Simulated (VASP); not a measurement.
# MgS (Fm-3m) in VASP: G0W0 quasiparticle levels with LDA

Aim: the G0W0 quasiparticle levels of MgS with LDA.

Everything below comes from runs of VASP 6.6.1. Logs are shortened: lines on timing, memory, paths and dates and some standing lists are left out, and cuts for length are marked.

### 1 The cell of the first run

The structure is cubic, space group Fm-3m (No. 225). Conventional cell: a = 5.203 Å, b = 5.203 Å, c = 5.203 Å, α = 90.00°, β = 90.00°, γ = 90.00°. Within 3.4 Å of Mg (site symmetry m-3m) lie 6 S at 2.60 Å. S (site symmetry m-3m) has 6 Mg at 2.60 Å within 3.4 Å.

### 2 G0W0 quasiparticle levels, LDA

Input file POSCAR:

```
MgS
1.0
    0.0000000000      2.6015179369      2.6015179369
    2.6015179369      0.0000000000      2.6015179369
    2.6015179369      2.6015179369      0.0000000000
Mg S
1 1
Direct
    0.0000000000      0.0000000000      0.0000000000
    0.5000000000      0.5000000000      0.5000000000
```

Input file INCAR.step1:

```
PREC = Accurate ; ENCUT = 500
EDIFF = 1E-8 ; ISMEAR = 0
SIGMA = 0.01 ; LREAL = False
LASPH = True ; NELM = 80
ALGO = Normal ; LWAVE = True
LCHARG = False ; GGA = CA
```

Input file INCAR.step2:

```
PREC = Accurate ; ENCUT = 500
EDIFF = 1E-8 ; ISMEAR = 0
SIGMA = 0.01 ; LREAL = False
LASPH = True ; NELM = 1
ALGO = Exact ; LWAVE = True
LCHARG = False ; GGA = CA
NBANDS = 34 ; LOPTICS = True
ISTART = 1
```

Input file INCAR.step3:

```
PREC = Accurate ; ENCUT = 500
EDIFF = 1E-8 ; ISMEAR = 0
SIGMA = 0.01 ; LREAL = False
LASPH = True ; ALGO = EVGW0
LWAVE = False ; LCHARG = False
GGA = CA ; NELMGW = 1
NBANDS = 34 ; ENCUTGW = 60
NOMEGA = 48 ; PRECFOCK = Fast
ISTART = 1 ; NBANDSGW = 12
```

Input file KPOINTS:

```
regular mesh
0
Gamma
  4 4 4
```

Potentials or basis: VASP PAW LDA potentials, release 64 (Mg_GW, S_GW).

On the command line:

```sh
$ cat potpaw_LDA.64/Mg_GW/POTCAR potpaw_LDA.64/S_GW/POTCAR > POTCAR
$ cp INCAR.step1 INCAR
$ mpirun -np 1 vasp_std > vasp.out
$ cp INCAR.step2 INCAR
$ mpirun -np 1 vasp_std > vasp.out
$ cp INCAR.step3 INCAR
$ mpirun -np 1 vasp_std > vasp.out
```

OUTCAR:

```text
PREC = Accurate
   ENCUT = 500
   EDIFF = 1E-8
   ISMEAR = 0
   LREAL = False
   LASPH = True
   GGA = CA
   NELMGW = 1
   ENCUTGW = 60
   PRECFOCK = Fast
   ISTART = 1

 ion  position               nearest neighbor table
   1  0.000  0.000  0.000-
   2  0.500  0.500  0.500-

  LATTYP: Found a face centered cubic cell.
 ALAT       =     5.2030358738

  Lattice vectors:

 A1 = (   0.0000000000,   2.6015179369,   2.6015179369)
 A2 = (   2.6015179369,   0.0000000000,   2.6015179369)
 A3 = (   2.6015179369,   2.6015179369,   0.0000000000)

Analysis of symmetry for initial positions (statically):
=====================================================================
 Subroutine PRICEL returns:
 Original cell was already a primitive cell.

 Routine SETGRP: Setting up the symmetry group for a
 face centered cubic supercell.

 Subroutine GETGRP returns: Found 48 space group operations
 (whereof 48 operations were pure point group operations)
 out of a pool of 48 trial point group operations.

The static configuration has the point symmetry O_h .

Analysis of symmetry for dynamics (positions and initial velocities):
=====================================================================
 Subroutine PRICEL returns:
 Original cell was already a primitive cell.

 Routine SETGRP: Setting up the symmetry group for a
 face centered cubic supercell.

 Subroutine GETGRP returns: Found 48 space group operations
 (whereof 48 operations were pure point group operations)
 out of a pool of 48 trial point group operations.

The dynamic configuration has the point symmetry O_h .

 Subroutine INISYM returns: Found 48 space group operations
 (whereof 48 operations are pure point group operations),
 and found     1 'primitive' translations

----------------------------------------------------------------------------------------

                                     Primitive cell

  volume of cell :      35.2136

  direct lattice vectors                    reciprocal lattice vectors
     0.000000000  2.601517937  2.601517937    -0.192195484  0.192195484  0.192195484
     2.601517937  0.000000000  2.601517937     0.192195484 -0.192195484  0.192195484
     2.601517937  2.601517937  0.000000000     0.192195484  0.192195484 -0.192195484

  length of vectors
     3.679101949  3.679101949  3.679101949     0.332892344  0.332892344  0.332892344

  position of ions in fractional coordinates (direct lattice)
     0.000000000  0.000000000  0.000000000
     0.500000000  0.500000000  0.500000000

  ion indices of the primitive-cell ions
   primitive index   ion index
                 1           1
                 2           2

----------------------------------------------------------------------------------------

 KPOINTS: regular mesh

Automatic generation of k-mesh.
 Grid dimensions read from file:
 generate k-points for:    4    4    4

 Generating k-lattice:

  Cartesian coordinates                     Fractional coordinates (reciprocal lattice)
    -0.048048871  0.048048871  0.048048871     0.250000000  0.000000000  0.000000000
     0.048048871 -0.048048871  0.048048871     0.000000000  0.250000000  0.000000000
     0.048048871  0.048048871 -0.048048871     0.000000000  0.000000000  0.250000000

  Length of vectors
     0.083223086  0.083223086  0.083223086

  Shift w.r.t. Gamma in fractional coordinates (k-lattice)
     0.000000000  0.000000000  0.000000000

 Subroutine IBZKPT returns following result:
 ===========================================

 Found      8 irreducible k-points:

 Following reciprocal coordinates:
            Coordinates               Weight
  0.000000  0.000000  0.000000      1.000000
  0.250000  0.000000  0.000000      8.000000
  0.500000  0.000000  0.000000      4.000000
  0.250000  0.250000  0.000000      6.000000
  0.500000  0.250000  0.000000     24.000000
 -0.250000  0.250000  0.000000     12.000000
  0.500000  0.500000  0.000000      3.000000
 -0.250000  0.500000  0.250000      6.000000
   k-points           NKPTS =      8   k-points in BZ     NKDIM =     64   number of bands    NBANDS=     34
   number of dos      NEDOS =    301   number of ions     NIONS =      2
   total plane-waves  NPLWV =  21952
   dimension x,y,z NGX =    28 NGY =   28 NGZ =   28
   dimension x,y,z NGXF=    56 NGYF=   56 NGZF=   56
   ions per type =               1   1
   NGX,Y,Z   is equivalent  to a cutoff of  12.65, 12.65, 12.65 a.u.
   NGXF,Y,Z  is equivalent  to a cutoff of  25.30, 25.30, 25.30 a.u.
 SYSTEM =  unknown system
   PREC   = accura    normal or accurate (medium, high low for compatibility)
   ISTART =      1    job   : 0-new  1-cont  2-samecut
   ICHARG =      0    charge: 1-file 2-atom 10-const
   ISPIN  =      1    spin polarized calculation?
   LNONCOLLINEAR =      F non collinear calculations
   LSORBIT =      F    spin-orbit coupling
   LASPH  =      T    aspherical Exc in radial PAW
   ENCUT  =  500.0 eV  36.75 Ry    6.06 a.u.   6.71  6.71  6.71*2*pi/ulx,y,z
   NELM   =     60;   NELMIN=  2; NELMDL=  0     # of ELM steps
   EDIFF  = 0.1E-07   stopping-criterion for ELM
   LREAL  =      F    real-space projection
   EDIFFG = 0.1E-06   stopping-criterion for IOM
   NSW    =      0    number of steps for IOM
   IBRION =     -1    ionic relax: 0-MD 1-quasi-New 2-CG
   NFREE  =      0    steps in history (QN), initial steepest desc. (CG)
   ISIF   =      0    stress and relaxation
   ISYM   =      3    0-nonsym 1-usesym 2-fastsym
   POTIM  = 0.5000    time-step for ionic-motion
   TEBEG  =    0.0;   TEEND  =   0.0 temperature during run
   PSTRESS=    0.0 pullay stress
   NELECT =       8.0000    total number of electrons
   NUPDOWN=      -1.0000    fix difference up-down
   EMIN   =  10.00;   EMAX   =-10.00  energy-range for DOS
   EFERMI =   0.00;   METHOD = LEGACY
   ISMEAR =     0;   SIGMA  =   0.01  broadening in eV -4-tet -1-fermi 0-gaus
   EFERMI_NEDOS =   21; number of points for ismear=-14 and -15
   IALGO  =     38    algorithm
   IMIX   =      4    mixing-type and parameters
     AMIX     =   0.40;   BMIX     =  1.00
     AMIX_MAG =   1.60;   BMIX_MAG =  1.00
  volume/ion in A,a.u.               =      17.61       118.82
  Fermi-wavevector in a.u.,A,eV,Ry     =   0.998929  1.887702 13.576701  0.997859
  Thomas-Fermi vector in A             =   2.131185
   LORBIT       =      0    0 simple, 1 ext, 2 COOP (PROOUT), +10 PAW based schemes
   GGA     = CA    functional components
   LHFCALC =     T    Hartree Fock is set to
   PRECFOCK=fast      Normal, Fast or Accurate (Low or Medium for compatibility)
   ENCUT4O =  -1.0   cutoff for four orbital integrals eV
   NKREDX  =     1    reduce k-point grid by
   NKREDY  =     1    reduce k-point grid by
   NKREDZ  =     1    reduce k-point grid by
   AEXX    =    1.0000 exact exchange contribution
   HFSCREEN=    0.0000 screening length (either q_TF or 0.3 A-1)
   HFSCREENC=   0.0000 screening length for correlation (either q_TF or 0.3 A-1)
   ENCUTFOCK=  -1.0 apply spherical cutoff to Coloumb kernel
   IVDW    =     0    specifies the selected vdW correction
   LEPSILON=     F    determine dielectric tensor
   LRPA    =     F    only Hartree local field effects (RPA)
   LRPAFORCE           =     F    calculate RPA forces
   ENCUTGW             =  60.0    cutoff for response function in eV
   ENCUTGWSOFT         =  48.0    soft cutoff for Coulomb kernel in GW response function in eV
   ENCUTLF             =  -1.0    cutoff for local field effects
   NELMGW              =     1    number of iterations in solving QP/BSE equation
   NELMHF              =     1    number of iterations in the inner HF iteration
   NKREDLFX            =     1    NKREDLFY  =   1   NKREDLFZ  =   1
 non-spin polarized calculation
 Gauss-broadening in eV      SIGMA  =   0.01
  energy-cutoff  :      500.00
  volume of cell :       35.21
 maximum number of plane-waves:       896
 NGX is ok and might be reduce to    28
  NGX = 16; NGY = 16; NGZ = 16
   NGX = 13   NGY = 13   NGZ = 13
 maximum number of plane-waves:        43
 NGX is ok and might be reduce to    10

 QP shifts <psi_nk| G(iteration)W_0 |psi_nk>: iteration 1
 for sc-GW calculations column KS-energies equals QP-energies in previous step
 and V_xc(KS)=  KS-energies - (<T + V_ion + V_H > + <T+V_H+V_ion>^1  + <V_x>^1)

 k-point   1 :       0.0000    0.0000    0.0000
  band No.  KS-energies  QP-energies   sigma(KS)   V_xc(KS)     V^pw_x(r,r')   Z            occupation Imag(sigma)

      1      -9.0386      -9.4082     -13.1493     -12.6257     -20.7720       0.7059       2.0000       1.5265
      2       3.6077       3.3250     -13.7541     -13.3884     -16.2149       0.7729       2.0000       0.0830
      3       3.6077       3.3250     -13.7541     -13.3884     -16.2149       0.7729       2.0000       0.0830
      4       3.6077       3.3250     -13.7541     -13.3884     -16.2149       0.7729       2.0000       0.0830
      5       7.0839       8.1740      -9.0590     -10.4347      -5.4470       0.7923       0.0000      -0.0836
      6      11.3796      12.4874      -8.2256      -9.6346      -4.2069       0.7863       0.0000      -0.1114
      7      11.3796      12.4874      -8.2256      -9.6346      -4.2069       0.7863       0.0000      -0.1114
      8      11.3796      12.4874      -8.2256      -9.6346      -4.2069       0.7863       0.0000      -0.1114
      9      13.7551      15.1515      -8.8930     -10.7115      -4.5503       0.7679       0.0000      -0.1764
     10      13.7551      15.1515      -8.8930     -10.7115      -4.5503       0.7679       0.0000      -0.1764
     11      15.9470      16.4049      -7.0588      -7.6635      -1.8286       0.7572       0.0000      -0.3620
     12      16.4427      17.5683      -7.4977      -8.9935      -2.0810       0.7525       0.0000      -0.4990

 k-point   2 :       0.2500    0.0000    0.0000
  band No.  KS-energies  QP-energies   sigma(KS)   V_xc(KS)     V^pw_x(r,r')   Z            occupation Imag(sigma)

      1      -8.4674      -8.7531     -13.3187     -12.9157     -20.8754       0.7091       2.0000       1.4100
      2       0.7370       0.2551     -12.3989     -11.7567     -15.3327       0.7504       2.0000       0.1234
      3       3.2821       2.9636     -13.5998     -13.1861     -16.1039       0.7698       2.0000       0.0852
      4       3.2821       2.9636     -13.5998     -13.1861     -16.1039       0.7698       2.0000       0.0852
      5       8.3586       9.3795      -8.6523      -9.9405      -4.9225       0.7925       0.0000      -0.0897
      6      11.2122      12.4095      -8.2666      -9.8010      -4.1978       0.7803       0.0000      -0.1223
      7      11.2122      12.4095      -8.2666      -9.8010      -4.1978       0.7803       0.0000      -0.1223
      8      11.7204      12.9313      -9.4475     -11.0310      -5.2241       0.7647       0.0000      -0.1420
      9      13.6836      14.8949      -8.5018     -10.0800      -4.0080       0.7675       0.0000      -0.1942
     10      13.6836      14.8949      -8.5018     -10.0800      -4.0080       0.7675       0.0000      -0.1942
     11      15.1782      16.0751      -7.2920      -8.4922      -2.0031       0.7473       0.0000      -0.3759
     12      20.3801      21.7083      -8.2034      -9.9198      -2.5019       0.7739       0.0000      -0.8729
[... 68 lines left out ...]
      1      -7.3169      -7.4630     -13.9547     -13.7459     -21.3304       0.6996       2.0000       1.1241
      2      -0.6610      -1.3128     -11.9671     -11.0743     -15.3817       0.7300       2.0000       0.1729
      3       1.8926       1.4173     -12.9646     -12.3391     -15.7441       0.7599       2.0000       0.1018
      4       1.8926       1.4173     -12.9646     -12.3391     -15.7441       0.7599       2.0000       0.1018
      5       6.1315       7.2284      -7.9283      -9.3009      -4.6318       0.7991       0.0000      -0.0749
      6       7.8224       8.6709      -7.8182      -8.8768      -4.2579       0.8015       0.0000      -0.0817
      7      15.3799      16.5993      -9.9997     -11.6779      -4.7586       0.7266       0.0000      -0.3238
      8      16.1677      17.7068      -9.3759     -11.4310      -4.5478       0.7489       0.0000      -0.3138
      9      16.6518      17.8559      -8.8392     -10.4588      -3.3164       0.7435       0.0000      -0.4971
     10      16.6518      17.8559      -8.8392     -10.4588      -3.3164       0.7435       0.0000      -0.4971
     11      19.1154      20.6867      -9.8746     -11.9500      -4.5445       0.7571       0.0000      -0.5224
     12      19.1154      20.6867      -9.8746     -11.9500      -4.5445       0.7571       0.0000      -0.5224

 k-point   8 :      -0.2500    0.5000    0.2500
  band No.  KS-energies  QP-energies   sigma(KS)   V_xc(KS)     V^pw_x(r,r')   Z            occupation Imag(sigma)

      1      -7.2697      -7.4069     -13.9923     -13.7957     -21.3763       0.6977       2.0000       1.1147
      2       0.3153      -0.2763     -12.1836     -11.3903     -15.2560       0.7457       2.0000       0.1362
      3       0.3153      -0.2763     -12.1836     -11.3903     -15.2560       0.7457       2.0000       0.1362
      4       1.1783       0.7425     -12.1730     -11.5985     -14.8684       0.7585       2.0000       0.1101
      5       8.6537       9.8912      -9.1793     -10.7586      -5.6888       0.7836       0.0000      -0.0918
      6      11.4014      12.4862      -8.9552     -10.3558      -4.8680       0.7745       0.0000      -0.1268
      7      11.4014      12.4862      -8.9552     -10.3558      -4.8680       0.7745       0.0000      -0.1268
      8      11.4193      12.6073      -8.1960      -9.7408      -3.8684       0.7690       0.0000      -0.1453
      9      17.6214      18.8092      -8.7042     -10.2931      -3.1128       0.7475       0.0000      -0.5676
     10      17.6214      18.8092      -8.7042     -10.2931      -3.1128       0.7475       0.0000      -0.5676
     11      19.0129      20.4083      -9.1262     -10.9580      -3.7065       0.7618       0.0000      -0.6128
     12      19.2635      20.8780     -10.0748     -12.2147      -4.7238       0.7545       0.0000      -0.5346
```

Wall time 44 s (1 thread of Intel Xeon 8259CL, shared host); peak memory 0.3 GiB.

What came out:

```yaml
Band_gap_on_the_k_mesh_mean-field_level: 2.52 eV, indirect (least direct gap 3.48 eV)
Quasiparticle_gap: 3.90 eV
Least_direct_quasiparticle_gap: 4.85 eV
```

Caveat: the k points lie up to 0.52 Å⁻¹ apart; bands, screening cutoff and mesh are small and nothing is extrapolated, so the quasiparticle values aren't converged. A k mesh can miss the band edges.
